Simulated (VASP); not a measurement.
Crystal: NaCl.

```
Na Cl
1.0
     0.00000    2.77467    2.81671
     2.77467    0.00000    2.81671
     2.77467    2.77467    0.00000
Na Cl
1 1
Direct
  0.00000 0.00000 0.00000
  0.50000 0.50000 0.50000
```

This cell differs from its parent crystal: epitaxial xy strain -1.0%.

Base run:

```yaml
Program: VASP 6.6.1
Functional: PBE
Potentials_or_basis: VASP PAW PBE potentials, release 64 (Na_pv, Cl)
Cutoff: 520 eV
k_mesh: 8 × 8 × 8
Occupations: fermi-dirac, width 0.02 eV
Spin: no spin polarisation
```

Its results: band gap on the k mesh 5.23 eV; pressure 1.7 GPa.

Problem. The run is repeated on the same cell with these changes: functional from PBE to r2SCAN; occupations from fermi-dirac, width 0.02 eV to gaussian, width 0.01 eV. What comes out?

Solution. Band gap on the k mesh 6.06 eV; pressure 0.3 GPa.

Caveats: the PAW data sets were made with another functional, which shifts forces and pressure a little (at least some runs).

Wall-clock times with 2 atoms in the input: PBE single point, 18 s; r2SCAN single point, 80 s. They ran on one MPI rank of AMD EPYC 9R45 (Zen 5). Launch command: `mpirun -np 1 vasp_std > vasp.out`. Each time covers all that its run computed. The hosts were shared with other jobs.
